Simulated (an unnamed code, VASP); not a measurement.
## Two plane-wave programs on KF

Contents of INCAR:

```
SYSTEM = KF
ALGO = Normal ; EDIFF = 1E-6
ENCUT = 520 ; GGA = PE
ISIF = 2 ; ISMEAR = 0
LASPH = .True. ; LCHARG = .False.
LREAL = .False. ; LWAVE = .False.
NBANDS = 15 ; NELM = 100
PREC = Accurate ; SIGMA = 0.05
```

Contents of KPOINTS:

```
k-points
0
Gamma
  8 8 8
  0 0 0
```

The input POSCAR:

```
KF
1.0
    0.0000000000      2.7105354767      3.0154707178
    2.9002729601      0.0000000000      3.0154707178
    2.9002729601      2.7105354767      0.0000000000
K F
1 1
Direct
    0.0000000000      0.0000000000      0.0000000000
    0.5000000000      0.5000000000      0.5000000000
```

Input for the unnamed code:

```yaml
crystal:
  lattice:
    - [0.0, 2.7105354767, 3.0154707178]
    - [2.9002729601, 0.0, 3.0154707178]
    - [2.9002729601, 2.7105354767, 0.0]
  atoms:
    - { symbol: K, position: [0.0, 0.0, 0.0] }
    - { symbol: F, position: [0.5, 0.5, 0.5] }
basis:
  ecutwfc: 520.0
kpoints:
  mp_grid: { grid: [8, 8, 8] }
hamiltonian:
  xc: pbe
scf:
  occupations: { method: gaussian, width: 0.05 }
output:
  forces: true
  stress: true
  eigenvalues: true
  write_density: true
  write_potential: true
  elf: true
  volumetric_format: npy
```

Change from the starting cell: normal strain along x +0.0700, normal strain along z +0.1125.

Alike in both runs: task single point; functional PBE; k mesh 8 × 8 × 8; occupations gaussian, width 0.05 eV; no spin polarisation.

```csv
,VASP,unnamed code
version,VASP 6.6.1,unnamed code
potentials or method,"VASP PAW PBE potentials, release 64 (K_sv, F)","scalar-relativistic, plane waves, PAW"
plane-wave cutoff (eV),520,520
valence electrons in the cell,16,16
```

```tsv
	VASP	unnamed code	unnamed code less VASP
gap on the k mesh at the Fermi level (eV)	5.11	5.12	+0.012
least direct gap on the mesh (eV)	5.11	5.12	+0.012
pressure (GPa)	-3.0	-3.0	+0.06
traceless stress, the component that is largest in VASP (GPa)	0.96	0.90	-0.062
```

The functional is the same, so the differences come from potentials, cutoffs and numerics.

Time and hardware:

|  | unnamed code | VASP |
| --- | --- | --- |
| wall time | 2.7 s | not given |
| run on | 1 thread | 1 core |
| processor | Intel Xeon 6975P-C (Granite Rapids) | Intel Xeon Platinum 8259CL (Skylake/Cascade Lake) |
| launch command | `dft run input.yaml --threads 1 --pin off --max-ram 2048MiB --backend cpu --events-out ev --progress --plain --runs-dir out` | `mpirun -np 1 vasp_std > vasp.out` |

Each time is that of a single run on a host shared with other jobs, which can slow it. A run may also have computed things that aren't shown. The unnamed code was a development build.
